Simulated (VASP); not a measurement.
# CsI in VASP: further runs

The runs below take CsI through single point, with PBEsol.

All numbers are computed with VASP 6.6.1; they aren't measurements. Logs are shortened: lines on timing, memory, paths and dates and some standing lists are left out, and cuts for length are marked.

## 1. The cell of the first run

Symmetry: R-3m, No. 166, trigonal system. The conventional cell has a = 6.353 Å, b = 6.353 Å, c = 7.839 Å, α = 90.00°, β = 90.00°, γ = 120.00°. Cs (site symmetry -3m) has 8 I at 3.89 to 3.92 Å and 6 Cs at 4.50 Å within 5.1 Å. Within 5.1 Å of I (site symmetry -3m) lie 8 Cs at 3.89 to 3.92 Å and 6 I at 4.50 Å.

## 2. Single point, PBEsol (equal xy, yz and zx engineering shears of +0.5 %)

INCAR

```
  PREC = Accurate
  ENCUT = 500
  EDIFF = 1E-6
  ISMEAR = 0
  SIGMA = 0.01
  LREAL = F
  LASPH = T
  NELM = 120
  ALGO = Normal
  ISIF = 2
  LWAVE = F
  LCHARG = F
  GGA = PS
  NBANDS = 15
  GGA_COMPAT = F
```

KPOINTS

```
regular mesh
0
Gamma
  6 6 6
```

POSCAR

```
CsI
1.0
    4.5031916819      0.0112579792      0.0112579792
    0.0112579792      4.5031916819      0.0112579792
    0.0112579792      0.0112579792      4.5031916819
Cs I
1 1
Direct
    0.0000000000      0.0000000000      0.0000000000
    0.5000000000      0.5000000000      0.5000000000
```

Potentials or basis: VASP PAW PBE potentials, release 64 (Cs_sv, I).

On the command line:

```bash
> cat potpaw_PBE.64/Cs_sv/POTCAR potpaw_PBE.64/I/POTCAR > POTCAR
> mpirun -np 1 vasp_std > vasp.out
```

OUTCAR:

```text
PREC = Accurate
   ENCUT = 500
   EDIFF = 1E-6
   ISMEAR = 0
   LREAL = F
   LASPH = T
   NELM = 120
   ISIF = 2
   GGA = PS

 ion  position               nearest neighbor table
   1  0.000  0.000  0.000-
   2  0.500  0.500  0.500-

  LATTYP: Found a trigonal (rhomboedric) cell.
 ALAT       =     4.5032198268
 COS(alpha) =     0.0050061874

  Lattice vectors:

 A1 = (   4.5031916819,   0.0112579792,   0.0112579792)
 A2 = (   0.0112579792,   4.5031916819,   0.0112579792)
 A3 = (   0.0112579792,   0.0112579792,   4.5031916819)

Analysis of symmetry for initial positions (statically):
=====================================================================
 Subroutine PRICEL returns:
 Original cell was already a primitive cell.

 Routine SETGRP: Setting up the symmetry group for a
 trigonal (rhombohedral) supercell.

 Subroutine GETGRP returns: Found 12 space group operations
 (whereof 12 operations were pure point group operations)
 out of a pool of 12 trial point group operations.

The static configuration has the point symmetry D_3d.

Analysis of symmetry for dynamics (positions and initial velocities):
=====================================================================
 Subroutine PRICEL returns:
 Original cell was already a primitive cell.

 Routine SETGRP: Setting up the symmetry group for a
 trigonal (rhombohedral) supercell.

 Subroutine GETGRP returns: Found 12 space group operations
 (whereof 12 operations were pure point group operations)
 out of a pool of 12 trial point group operations.

The dynamic configuration has the point symmetry D_3d.

 Subroutine INISYM returns: Found 12 space group operations
 (whereof 12 operations are pure point group operations),
 and found     1 'primitive' translations

----------------------------------------------------------------------------------------

                                     Primitive cell

  volume of cell :      91.3173

  direct lattice vectors                    reciprocal lattice vectors
     4.503191682  0.011257979  0.011257979     0.222067489 -0.000553784 -0.000553784
     0.011257979  4.503191682  0.011257979    -0.000553784  0.222067489 -0.000553784
     0.011257979  0.011257979  4.503191682    -0.000553784 -0.000553784  0.222067489

  length of vectors
     4.503219827  4.503219827  4.503219827     0.222068870  0.222068870  0.222068870

  position of ions in fractional coordinates (direct lattice)
     0.000000000  0.000000000  0.000000000
     0.500000000  0.500000000  0.500000000

[... 82 lines left out ...]
   ISIF   =      2    stress and relaxation
   ISYM   =      2    0-nonsym 1-usesym 2-fastsym
   POTIM  = 0.5000    time-step for ionic-motion
   TEBEG  =    0.0;   TEEND  =   0.0 temperature during run
   PSTRESS=    0.0 pullay stress
   NELECT =      16.0000    total number of electrons
   NUPDOWN=      -1.0000    fix difference up-down
   EMIN   =  10.00;   EMAX   =-10.00  energy-range for DOS
   EFERMI =   0.00;   METHOD = LEGACY
   ISMEAR =     0;   SIGMA  =   0.01  broadening in eV -4-tet -1-fermi 0-gaus
   EFERMI_NEDOS =   21; number of points for ismear=-14 and -15
   IALGO  =     38    algorithm
   IMIX   =      4    mixing-type and parameters
     AMIX     =   0.40;   BMIX     =  1.00
     AMIX_MAG =   1.60;   BMIX_MAG =  1.00
  volume/ion in A,a.u.               =      45.66       308.12
  Fermi-wavevector in a.u.,A,eV,Ry     =   0.916074  1.731128 11.417888  0.839191
  Thomas-Fermi vector in A             =   2.040888
   LORBIT       =      0    0 simple, 1 ext, 2 COOP (PROOUT), +10 PAW based schemes
   GGA     = PS    functional components
   LHFCALC =     F    Hartree Fock is set to
   AEXX    =    0.0000 exact exchange contribution
   IVDW    =     0    specifies the selected vdW correction
   LEPSILON=     F    determine dielectric tensor
   LRPA    =     F    only Hartree local field effects (RPA)
 non-spin polarized calculation
 Gauss-broadening in eV      SIGMA  =   0.01
  energy-cutoff  :      500.00
  volume of cell :       91.32
 maximum number of plane-waves:      2334
 NGX is ok and might be reduce to    36
   NGX = 17   NGY = 17   NGZ = 17

 number of electron      15.9999999 magnetization

 Free energy of the ion-electron system (eV)
  ---------------------------------------------------
  ext. energy  EPLUGINS =         0.00000000
  ---------------------------------------------------
  free energy    TOTEN  =        -5.77430868 eV

  energy without entropy =       -5.77430868  energy(sigma->0) =       -5.77430868

 E-fermi :   1.0164     XC(G=0):  -8.1372

 val. band max:        0.9535415474   @ k =   0.5000   0.5000  -0.0000
 cond. band min:       4.7936265514   @ k =   0.0000   0.0000   0.0000
 fundamental gap:      3.8400850041
 Fermi energy:         1.0164028539

 k-point     1 :       0.0000    0.0000    0.0000
  band No.  band energies     occupation
      1     -19.3582      2.00000
      2      -9.8085      2.00000
      3      -6.0375      2.00000
      4      -6.0375      2.00000
      5      -6.0319      2.00000
      6       0.8705      2.00000
      7       0.8714      2.00000
      8       0.8714      2.00000
      9       4.7936      0.00000
     10       4.9599      0.00000
     11       4.9599      0.00000
     12       8.7669      0.00000
     13       8.7669      0.00000
     14       8.8182      0.00000
[... 401 lines left out ...]
      2      -9.6406      2.00000
      3      -6.3826      2.00000
      4      -6.3212      2.00000
      5      -6.0379      2.00000
      6      -0.1915      2.00000
      7       0.0314      2.00000
      8       0.5577      2.00000
      9       5.8776      0.00000
     10       6.5530      0.00000
     11       7.1602      0.00000
     12       7.6539      0.00000
     13       8.9997      0.00000
     14       9.8066      0.00000
     15      10.6891      0.00000

 [... further k-points ...]
[... 5 lines left out ...]
  --------------------------------------------------------------------------------------
  -------------------------------------------------------------------------------------
  Total        0.0520149      0.0520149      0.0520149     -0.0206071     -0.0206071     -0.0206071
  in kB        0.9126097      0.9126097      0.9126097     -0.3615549     -0.3615549     -0.3615549
  external PRESSURE =       0.9126097 kB  Pullay stress =       0.0000000 kB

 VOLUME and BASIS-vectors are now :
 -----------------------------------------------------------------------------
  energy-cutoff  :      500.00
  volume of cell :       91.32
      direct lattice vectors                 reciprocal lattice vectors
     4.503191682  0.011257979  0.011257979     0.222067489 -0.000553784 -0.000553784
     0.011257979  4.503191682  0.011257979    -0.000553784  0.222067489 -0.000553784
     0.011257979  0.011257979  4.503191682    -0.000553784 -0.000553784  0.222067489

 POSITION                                       TOTAL-FORCE (eV/Angst)
 -----------------------------------------------------------------------------------
      0.00000      0.00000      0.00000         0.000000      0.000000      0.000000
      2.26285      2.26285      2.26285        -0.000000     -0.000000      0.000000
 -----------------------------------------------------------------------------------
    total drift:                                0.000000      0.000000      0.000000

  FREE ENERGIE OF THE ION-ELECTRON SYSTEM (eV)
  ---------------------------------------------------
  free  energy   TOTEN  =        -5.7743086751 eV

  energy  without entropy=       -5.7743086751  energy(sigma->0) =       -5.77430868
```

stdout:

```text
POSCAR found type information on POSCAR CsI
 POSCAR found :  2 types and       2 ions
 scaLAPACK will be used
 -----------------------------------------------------------------------------
|                                                                             |
|                                                                             |
|     You enforced a specific xc type in the INCAR file but a different       |
|     I HOPE YOU KNOW WHAT YOU ARE DOING!                                     |
|                                                                             |
 -----------------------------------------------------------------------------

 LDA part: xc-table for (Slater+PW92), standard interpolation
 POSCAR, INCAR and KPOINTS ok, starting setup
 FFT: planning ... GRIDC
 FFT: planning ... GRID_SOFT
 FFT: planning ... GRID
 WAVECAR not read
 entering main loop
```

Run time: 33 s. Hardware: 1 thread of Intel Xeon Platinum 8259CL at 2.50GHz (Skylake/Cascade Lake), shared host; peak memory 0.22 GiB.

What came out:

* Free energy: -5.7743 eV
* Pressure: 0.1 GPa
* Band gap on the k mesh: 3.84 eV (least direct gap 3.92 eV)

Levels at points of the mesh, in eV from the valence-band top:
```csv
k point,band 5,band 6,band 7,band 8,band 9,band 10,band 11,band 12
"(0.00, 0.00, 0.00)",-6.99,-0.08,-0.08,-0.08,3.84,4.01,4.01,7.81
"(0.50, 0.00, 0.00)",-6.91,-1.71,-0.28,-0.27,5.09,6.52,6.68,6.83
"(0.50, 0.50, 0.00)",-6.86,-0.91,-0.90,0.00,4.11,4.83,6.04,6.05
"(0.50, 0.50, 0.50)",-7.28,-1.45,-1.45,-1.45,7.15,7.21,7.21,7.97
```

Caveat: the cell differs from its parent crystal (equal xy, yz and zx engineering shears of +0.5 %); the PAW data sets were made with another functional, which shifts forces and pressure a little; spin-orbit coupling is left out, which moves the levels of the heavy elements.

## 3. Single point, PBEsol (0.01, 0.01] A)

INCAR

```
PREC     = Accurate       # precision mode
ENCUT    = 500            # plane-wave cutoff, eV
EDIFF    = 1E-6           # SCF threshold, eV
ISMEAR   = 0              # smearing method
SIGMA    = 0.01           # smearing width, eV
LREAL    = F              # projectors in reciprocal space
LASPH    = T              # aspherical terms in the spheres
NELM     = 120            # most SCF steps
ALGO     = Normal         # electronic algorithm
ISIF     = 2              # what is computed and relaxed
LWAVE    = F              # write WAVECAR
LCHARG   = F              # write CHGCAR
GGA      = PS             # functional
NBANDS   = 15             # bands
GGA_COMPAT= F
```

KPOINTS is that of step 2.

POSCAR

```
CsI
1.0
    4.5031916819      0.0000000000      0.0000000000
    0.0000000000      4.5031916819      0.0000000000
    0.0000000000      0.0000000000      4.5031916819
Cs I
1 1
Direct
    0.0022206472      0.0022206472      0.0022206472
    0.5000000000      0.5000000000      0.5000000000
```

Potentials or basis: VASP PAW PBE potentials, release 64 (Cs_sv, I).

On the command line:

```bash
> cat potpaw_PBE.64/Cs_sv/POTCAR potpaw_PBE.64/I/POTCAR > POTCAR
> mpirun -np 1 vasp_std > vasp.out
```

Wall time 33 s (1 thread of Intel Xeon Platinum 8259CL at 2.50GHz (Skylake/Cascade Lake), shared host); peak memory 0.22 GiB.

The run converged. Its results:

```
Free energy            : -5.7743 eV
Pressure               : 0.1 GPa
Largest force          : 0.015 eV/Å
Band gap on the k mesh : 3.84 eV (least direct gap 3.92 eV)
```

Forces in eV/Å, atoms in the order of the input:
```
Cs  -0.008 -0.008 -0.008
I    0.008  0.008  0.008
```

Levels at points of the mesh, in eV from the valence-band top:
| k point | band 4 | band 5 | band 6 | band 7 | band 8 | band 9 | band 10 | band 11 | band 12 | band 13 |
| --- | --- | --- | --- | --- | --- | --- | --- | --- | --- | --- |
| (0.00, 0.00, 0.00) | -6.99 | -6.99 | -0.08 | -0.08 | -0.08 | 3.84 | 4.01 | 4.01 | 7.83 | 7.83 |
| (0.50, 0.00, 0.00) | -6.91 | -6.91 | -1.71 | -0.28 | -0.28 | 5.09 | 6.52 | 6.67 | 6.83 | 8.00 |
| (0.50, 0.50, 0.00) | -7.42 | -6.86 | -0.90 | -0.90 | 0.00 | 4.11 | 4.83 | 6.04 | 6.04 | 9.74 |
| (0.50, 0.50, 0.50) | -7.28 | -7.28 | -1.45 | -1.45 | -1.45 | 7.19 | 7.19 | 7.19 | 8.01 | 8.01 |

Caveat: the cell differs from its parent crystal (0.01, 0.01] A); the PAW data sets were made with another functional, which shifts forces and pressure a little; spin-orbit coupling is left out, which moves the levels of the heavy elements.
